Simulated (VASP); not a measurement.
# Li2SN2: single point with PBE

Li2SN2:

```
CELL_PARAMETERS angstrom
0.00000 4.05000 0.00000
4.05000 0.00000 0.00000
2.02500 2.02500 -4.76070
ATOMIC_POSITIONS crystal
N 0.14190 0.14190 0.71620
N 0.85810 0.85810 0.28380
S 0.00000 0.00000 0.00000
Li 0.75000 0.25000 0.50000
Li 0.25000 0.75000 0.50000
```

| Item | Value |
| --- | --- |
| Program | VASP 6.6.1 |
| Task | single point |
| Functional | PBE |
| Potentials or basis | VASP PAW PBE potentials, release 64 (N, S, Li_sv) |
| Cutoff | 750 eV |
| k mesh | 5 × 5 × 5 |
| Occupations | fermi-dirac, width 0.1 eV |
| Spin | no spin polarisation |

```
Pressure               : 21.4 GPa
Largest force          : 13.248 eV/Å
Band gap on the k mesh : 0.99 eV (least direct gap 1.00 eV)
```

Forces on the atoms (eV/Å):
```
N     0.000   0.000  13.248
N     0.000   0.000 -13.248
S     0.000   0.000   0.000
Li    0.000   0.000   0.000
Li    0.000   0.000   0.000
```

Stress tensor (GPa, compression positive):
```
-1.39  0.00  0.00
 0.00 -1.39  0.00
 0.00  0.00 66.85
```

Levels at points of the mesh, in eV from the valence-band top:
| k point | band 7 | band 8 | band 9 | band 10 | band 11 | band 12 | band 13 | band 14 | band 15 | band 16 |
| --- | --- | --- | --- | --- | --- | --- | --- | --- | --- | --- |
| (0.00, 0.00, 0.00) | -7.94 | -6.79 | -5.43 | -5.43 | -2.29 | 2.22 | 2.22 | 2.88 | 3.68 | 4.69 |

Wall time 70 s on 1 thread of Intel Xeon 8481C, with other jobs on the host, peak memory 0.25 GiB.

Caveat: the stress differs along the axes, from -1 to 67 GPa; forces of over 1 eV/Å act on the atoms, so gaps and moduli don't describe the material at rest. A k mesh can miss the band edges.
